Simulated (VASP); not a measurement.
Here is a VASP 6.6.1 calculation.

File POSCAR:

```
MoS2
1.0
    3.1838772673      0.0000000000      0.0000000000
   -1.5919386337      2.7573185960      0.0000000000
    0.0000000000      0.0000000000     30.5725179208
Mo S
1 2
Direct
    0.3333333333      0.6666666667      0.2943820337
    0.6666666667      0.3333333333      0.3451609902
    0.6666666667      0.3333333333      0.2436030772
```

Contents of INCAR.step1:

```
SYSTEM = MoS2
ALGO = Normal
DIPOL = 0.5 0.5 0.294
EDIFF = 1E-4
ENCUT = 520
GGA = PE
IDIPOL = 3
ISMEAR = -1
LASPH = .TRUE.
LCHARG = .FALSE.
LDIPOL = .TRUE.
LREAL = .FALSE.
LWAVE = .TRUE.
NBANDS = 20
NELM = 60
PREC = Accurate
SIGMA = 0.02
```

File INCAR.step2:

```
SYSTEM = MoS2
ALGO = Normal
DIPOL = 0.5 0.5 0.294
EDIFF = 1E-6
ENCUT = 520
IDIPOL = 3
ISIF = 2
ISMEAR = -1
ISTART = 1
LASPH = .TRUE.
LCHARG = .FALSE.
LDIPOL = .TRUE.
LMIXTAU = .TRUE.
LREAL = .FALSE.
LWAVE = .FALSE.
METAGGA = R2SCAN
NBANDS = 20
NELM = 60
PREC = Accurate
SIGMA = 0.02
```

The input KPOINTS:

```
k-points
0
G
  12 12 1
  0 0 0
```

Potentials or basis: VASP PAW PBE potentials, release 64 (Mo_sv, S).

Launch:

```console
$ cat potpaw_PBE.64/Mo_sv/POTCAR potpaw_PBE.64/S/POTCAR > POTCAR
$ cp INCAR.step1 INCAR
$ mpirun -np 1 vasp_std > vasp.out
$ cp INCAR.step2 INCAR
$ mpirun -np 1 vasp_std > vasp.out
```

(1) Predict the band gap on the k mesh.

Results:

(1) 1.69 eV (least direct gap 1.77 eV).

The r2SCAN single point behind this (3 atoms in its input) took 9.7 min of wall time on one MPI rank of Intel Xeon Platinum 8259CL (Skylake/Cascade Lake). The host was shared with other jobs, which can slow a run.
